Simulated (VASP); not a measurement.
# Zn (P6_3/mmc) in VASP: notebook, part 2 of 2

VASP 6.6.1. The steps go on from the part before.

## (3) Relaxation of cell and atoms, PBEsol

This run uses another cell than the first one, of 15.33 Å³/atom.

INCAR reads:

```
  PREC = Accurate
  ENCUT = 500
  EDIFF = 1E-7
  ISMEAR = -1
  SIGMA = 0.1
  LREAL = False
  LASPH = True
  NELM = 120
  ALGO = Normal
  ISIF = 3
  LWAVE = False
  LCHARG = False
  GGA = PS
  IBRION = 2
  NSW = 60
  EDIFFG = -0.02
  GGA_COMPAT = False
  NELMIN = 4
```

KPOINTS reads:

```
regular mesh
0
Gamma
  10 10 5
```

POSCAR reads:

```
Zn
1.0
    2.6700000000      0.0000000000      0.0000000000
   -1.3350000000      2.3122878281      0.0000000000
    0.0000000000      0.0000000000      4.9660000000
Zn
2
Direct
    0.3333330000      0.6666670000      0.2500000000
    0.6666670000      0.3333330000      0.7500000000
```

Potentials or basis: VASP PAW PBE potentials, release 64 (Zn).

On the command line:

```
cat potpaw_PBE.64/Zn/POTCAR > POTCAR
mpirun -np 1 vasp_std > vasp.out
```

OUTCAR:

```text
PREC = Accurate
   ENCUT = 500
   EDIFF = 1E-7
   ISMEAR = -1
   LREAL = False
   LASPH = True
   NELM = 120
   ISIF = 3
   GGA = PS
   IBRION = 2
   NSW = 60
   EDIFFG = -0.02
   NELMIN = 4

 ion  position               nearest neighbor table
   1  0.333  0.667  0.250-   2 2.92   2 2.92   2 2.92   2 2.92   2 2.92   2 2.92
   2  0.667  0.333  0.750-   1 2.92   1 2.92   1 2.92   1 2.92   1 2.92   1 2.92

  LATTYP: Found a hexagonal cell.
 ALAT       =     2.6700000000
 C/A-ratio  =     1.8599250936

  Lattice vectors:

 A1 = (   2.6700000000,   0.0000000000,   0.0000000000)
 A2 = (  -1.3350000000,   2.3122878281,   0.0000000000)
 A3 = (   0.0000000000,   0.0000000000,   4.9660000000)

Analysis of symmetry for initial positions (statically):
=====================================================================
 Subroutine PRICEL returns:
 Original cell was already a primitive cell.

 Routine SETGRP: Setting up the symmetry group for a
 hexagonal supercell.

 Subroutine GETGRP returns: Found 24 space group operations
 (whereof 12 operations were pure point group operations)
 out of a pool of 24 trial point group operations.

The static configuration has the point symmetry D_3d.
[... 171 lines left out ...]
  -------------------------------------------------------------------------------------
  Total       -1.1723734     -1.1723734     -0.8012468      0.0000000     -0.0000000      0.0000000
  in kB      -61.2655989    -61.2655989    -41.8713571      0.0000000     -0.0000000      0.0000000
  external PRESSURE =     -54.8008516 kB  Pullay stress =       0.0000000 kB
[... 131 lines left out ...]
--------------------------------------- Ionic step        5  -------------------------------------------

 number of electron      24.0000034 magnetization

 Free energy of the ion-electron system (eV)
  ---------------------------------------------------
  ext. energy  EPLUGINS =         0.00000000
  ---------------------------------------------------
  free energy    TOTEN  =        -3.19027517 eV

  energy without entropy =       -3.18010578  energy(sigma->0) =       -3.18519048

 E-fermi :   3.3373     XC(G=0): -12.0411

 val. band max:        3.1958751628   @ k =   0.1000   0.0000   0.2000
 cond. band min:       3.4020471956   @ k =   0.4000   0.0000   0.0000
 fundamental gap:      0.2061720328
 Fermi energy:         3.3372633732

 k-point     1 :       0.0000    0.0000    0.0000
  band No.  band energies     occupation
      1      -7.5319      2.00000
      2      -5.4877      2.00000
      3      -4.6778      2.00000
      4      -4.4152      2.00000
      5      -4.4152      2.00000
      6      -4.3579      2.00000
[... 433 lines left out ...]
      3      -4.8577      2.00000
      4      -4.6194      2.00000
      5      -4.2969      2.00000
      6      -4.1172      2.00000
[... 8 lines left out ...]
     15       9.4592      0.00000
     16      11.7735      0.00000

 [... further k-points ...]

------------------------ aborting loop because EDIFF is reached ----------------------------------------

  FORCE on cell =-STRESS in cart. coord.  units (eV):
  Direction    XX          YY          ZZ          XY          YZ          ZX
  --------------------------------------------------------------------------------------
  -------------------------------------------------------------------------------------
  Total        0.0056713      0.0056713     -0.0018588      0.0000000     -0.0000000      0.0000000
  in kB        0.3184929      0.3184929     -0.1043867      0.0000000     -0.0000000      0.0000000
  external PRESSURE =       0.1775331 kB  Pullay stress =       0.0000000 kB
[... 17 lines left out ...]
  FREE ENERGIE OF THE ION-ELECTRON SYSTEM (eV)
  ---------------------------------------------------
  free  energy   TOTEN  =        -3.1902751735 eV

  energy  without entropy=       -3.1801057776  energy(sigma->0) =       -3.18519048

 reached required accuracy - stopping structural energy minimisation
```

OSZICAR:

```text
N       E                     dE             d eps       ncg     rms          rms(c)
DAV:   1     0.915954732354E+02    0.91595E+02   -0.12665E+04  1392   0.230E+03
DAV:   2    -0.936908780510E+00   -0.92532E+02   -0.91130E+02  1368   0.293E+02
[... 44 lines left out ...]
DAV:   1    -0.319449286420E+01   -0.44532E-02   -0.76618E-02  1576   0.335E+00    0.423E-01
DAV:   2    -0.319144066777E+01    0.30522E-02   -0.68844E-03  1672   0.180E+00    0.220E-01
DAV:   3    -0.319044788368E+01    0.99278E-03   -0.64274E-04  1792   0.446E-01    0.928E-02
DAV:   4    -0.319027355266E+01    0.17433E-03   -0.26939E-04  1960   0.262E-01    0.157E-02
DAV:   5    -0.319027558656E+01   -0.20339E-05   -0.37385E-05  1464   0.839E-02    0.506E-03
DAV:   6    -0.319027522637E+01    0.36019E-06   -0.34462E-06  1416   0.365E-02    0.987E-04
DAV:   7    -0.319027517354E+01    0.52831E-07   -0.87032E-08   784   0.560E-03
   5 F= -.31902752E+01 E0= -.31851905E+01  d E =-.865478E-03
```

It took 1.7 min on 1 thread of Intel Xeon 8481C, shared host; peak memory 0.15 GiB.

Results:

| Quantity | Value |
| --- | --- |
| Free energy | -3.1903 eV |
| Relaxed volume | 14.26 Å³/atom |
| Relaxed cell | a = 2.608 Å, b = 2.608 Å, c = 4.842 Å, α = 90.00°, β = 90.00°, γ = 120.00° |
| Space group after relaxing (to 0.1 Å) | P6_3/mmc (No. 194) |
| Energy gained by relaxing | 19.5 meV/atom |
| Ionic steps | 5 |
| Pressure after relaxing | 0.0 GPa |
| Band gap on the k mesh | zero (bands 12 and 13 overlap by 4.10 eV) |

The path:
| step | energy change (eV) | largest force (eV/Å) | pressure (GPa) | volume (Å³) |
| --- | --- | --- | --- | --- |
| 1 | 0.0000 | 0.0000 | -5.48 | 30.66 |
| 2 | -0.0373 | 0.0000 | 0.76 | 28.39 |
| 3 | -0.0381 | 0.0000 | -0.10 | 28.64 |
| 4 | -0.0387 | 0.0000 | -0.03 | 28.58 |
| 5 | -0.0389 | 0.0000 | 0.02 | 28.53 |

Final structure:
```
Zn
1.0
     2.60829    0.00000    0.00000
    -1.30415    2.25885    0.00000
     0.00000    0.00000    4.84224
Zn
2
Direct
  0.33333 0.66667 0.25000
  0.66667 0.33333 0.75000
```

Levels at points of the mesh, in eV from the Fermi level:
| k point | band 9 | band 10 | band 11 | band 12 | band 13 | band 14 | band 15 | band 16 |
| --- | --- | --- | --- | --- | --- | --- | --- | --- |
| (0.00, 0.00, 0.00) | -7.32 | -7.09 | -7.09 | -3.91 | -2.91 | 14.26 | 17.99 | 18.33 |
| (0.50, 0.00, 0.00) | -6.89 | -6.87 | -2.98 | -2.14 | 2.85 | 3.66 | 4.55 | 5.93 |

Caveat: the PAW data sets were made with another functional, which shifts forces and pressure a little.

The gap in the log of VASP goes by the Fermi energy; the results here count the filled bands.